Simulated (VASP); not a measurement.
CsRbCl3: single point with LDA

Crystal: CsRbCl3.

```
Cs Rb Cl
1.0
     5.69590    0.00000    0.00000
     0.00000    5.69590    0.00000
     0.00000    0.00000    5.69590
Cs Rb Cl
1 1 3
Direct
  0.00000 0.00000 0.00000
  0.50000 0.50000 0.50000
  0.00000 0.50000 0.50000
  0.50000 0.00000 0.50000
  0.50000 0.50000 0.00000
```

| Quantity | Value |
| --- | --- |
| Program | VASP 6.6.1 |
| Task | single point |
| Functional | LDA |
| Potentials or basis | VASP PAW LDA potentials, release 64 (Cs_sv, Rb_sv, Cl) |
| Cutoff | 500 eV |
| k mesh | 3 × 3 × 3 |
| Occupations | tetrahedron |
| Spin | no spin polarisation |
| Dipole correction | no |
| Further INCAR settings | ALGO = Normal; EDIFF = 1e-06; NBANDS = 28 |

```json
{
  "Pressure": "-0.1 GPa",
  "Band gap on the k mesh": "zero (an odd number of electrons rules out a gap without spin polarisation)"
}
```

Levels at points of the mesh, in eV from the Fermi level:
```csv
k point,band 16,band 17,band 18,band 19,band 20,band 21
"(0.00, 0.00, 0.00)",-0.38,-0.38,0.07,0.07,0.07,4.93
```

Run time: 58 s on 1 thread of Intel Xeon 8481C (shared host), peak memory 0.22 GiB.

Caveat: the k points lie up to 0.37 Å⁻¹ apart, too coarse for converged energies and pressures of a metal; spin-orbit coupling is left out, which moves the levels of the heavy elements; an odd number of electrons without spin polarisation forces a metal; a magnetic or distorted state may lie lower; tetrahedron occupations give inexact forces and stress in metals.
